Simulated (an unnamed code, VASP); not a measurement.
# One calculation of RbBr2, two programs

```
Rb Br
1.0
     0.00000    3.66217    3.66217
     3.66217    0.00000    3.66217
     3.66217    3.66217    0.00000
Rb Br
1 2
Cartesian
  0.0000 0.0000 0.0000
  1.8311 1.8311 1.8311
  5.4933 5.4933 5.4933
```

Alike in both runs: task relaxation of cell and atoms; functional PBE; k mesh 4 × 4 × 4; occupations gaussian, width 0.1 eV; no spin polarisation.

|  | VASP | unnamed code |
| --- | --- | --- |
| version | VASP 6.6.1 | unnamed code |
| potentials or method | VASP PAW PBE potentials, release 64 (Rb_sv, Br), cutoff 600 eV | scalar-relativistic, plane waves, PAW |
| valence electrons in the cell | 23 | 23 |

The unnamed code gave:

| Quantity | Value |
| --- | --- |
| gap on the k mesh at the Fermi level, each at its own relaxed structure (eV) | none |
| relaxed volume (Å³/atom) | 43.96 |
| relaxed length of the cell vector where the two differ most in proportion (Å) | 5.713 |

Question: What did VASP give for the same quantities?

Answer: gap on the k mesh at the Fermi level, each at its own relaxed structure (eV): none; relaxed volume (Å³/atom): 43.59; relaxed length of the cell vector where the two differ most in proportion (Å): 5.697.

A gap of «none» marks a metal or a gap that the smearing closes.

The k mesh is coarse, so the values compare programs but aren't converged. Noted on VASP's run: the volume moved by over 15 %.

Run times:

|  | VASP | unnamed code |
| --- | --- | --- |
| wall time | not given | 5.6 s |
| run on | 1 core | 1 thread |
| processor | Intel Xeon Platinum 8488C (Sapphire Rapids) | Intel Xeon 6975P-C (Granite Rapids) |
| launch command | `mpirun -np 1 vasp_std > vasp.out` | `dft run input.yaml --threads 1 --pin off --max-ram 2560MiB --backend cpu --events-out ev --progress --plain --runs-dir out` |

Each run was timed once on a host shared with other jobs, which can slow it. The unnamed code's time covers its whole relaxation, of 5 steps. The unnamed code was a development build.
